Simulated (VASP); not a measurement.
Write the native input for VASP 6.6.1 that does the following.

- Task: single point
- Functional: LDA
- Potentials or basis: VASP PAW LDA potentials, release 64 (Ag, Au)
- Cutoff: 500 eV
- k mesh: 14 × 14 × 14
- Occupations: tetrahedron
- Spin: no spin polarisation
- Dipole correction: no
- Further INCAR settings: ALGO = Normal; EDIFF = 1e-06; NBANDS = 18

The structure of AgAu lies in POSCAR:

```
AgAu
1.0
    1.2293772197      0.7097812687      3.9899772133
   -1.2293772197      0.7097812687      3.9899772133
    0.0000000000     -1.4195625374      3.9899772133
Ag Au
1 1
Direct
    0.0000000000      0.0000000000      0.0000000000
    0.5000000000      0.5000000000      0.5000000000
```

One way to write it, as run:

INCAR

```
  PREC = Accurate
  ENCUT = 500
  EDIFF = 1E-6
  ISMEAR = -4
  SIGMA = 0.1
  LREAL = False
  LASPH = True
  NELM = 120
  ALGO = Normal
  ISIF = 2
  LWAVE = False
  LCHARG = True
  LELF = True
  LVHAR = True
  NBANDS = 18
  GGA_COMPAT = False
```

KPOINTS

```
regular mesh
0
Gamma
  14 14 14
```

Potentials or basis: VASP PAW LDA potentials, release 64 (Ag, Au).

Run with:

```sh
$ cat potpaw_LDA.64/Ag/POTCAR potpaw_LDA.64/Au/POTCAR > POTCAR
$ mpirun -np 1 vasp_std > vasp.out
```

Results of the run:

```
Pressure               : 253.5 GPa
Band gap on the k mesh : zero (bands 11 and 12 overlap by 8.62 eV)
```

Caveat: the cell stands under pressure; spin-orbit coupling is left out, which moves the levels of the heavy elements; tetrahedron occupations give inexact forces and stress in metals.

It took 100 s on 1 thread of Intel Xeon 8481C, on a shared host, peak memory 0.25 GiB.
